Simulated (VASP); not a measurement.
## Nb4Ga: single point with PBE

The system is Nb4Ga.

```
Nb Ga
1.0
     4.72569    0.00000    0.00000
     0.00000    4.72569    0.00000
     0.00000    0.00000    4.72569
Nb Ga
4 1
Cartesian
  2.3628 0.0000 0.0000
  0.0000 2.3628 0.0000
  0.0000 0.0000 2.3628
  2.3628 2.3628 2.3628
  0.0000 0.0000 0.0000
```

The cell was generated, and may not be a known phase.

| Property | Result |
| --- | --- |
| Program | VASP 6.6.1 |
| Task | single point |
| Functional | PBE |
| Potentials or basis | VASP PAW PBE potentials, release 64 (Nb_sv, Ga_d) |
| Cutoff | 500 eV |
| k mesh | 4 × 4 × 4 |
| Occupations | gaussian, width 0.1 eV |
| Spin | no spin polarisation |

```yaml
Pressure: 0.0 GPa
Band_gap_on_the_k_mesh: zero (an odd number of electrons rules out a gap without spin polarisation)
```

Levels at points of the mesh, in eV from the Fermi level:
```
           k point  band 30  band 31  band 32  band 33  band 34  band 35
(0.00, 0.00, 0.00)     0.14     0.14     0.52     0.52     0.52     1.64
(0.50, 0.00, 0.00)    -0.99    -0.83    -0.83     0.57     0.99     0.99
(0.50, 0.50, 0.00)    -0.85    -0.85    -0.66    -0.38     0.24     0.24
(0.50, 0.50, 0.50)     0.06     0.06     0.06     0.20     0.20     0.64
```

It took 61 s on 1 thread of Intel(R) Xeon(R) Processor (Emerald Rapids) (shared host), peak memory 0.21 GiB.
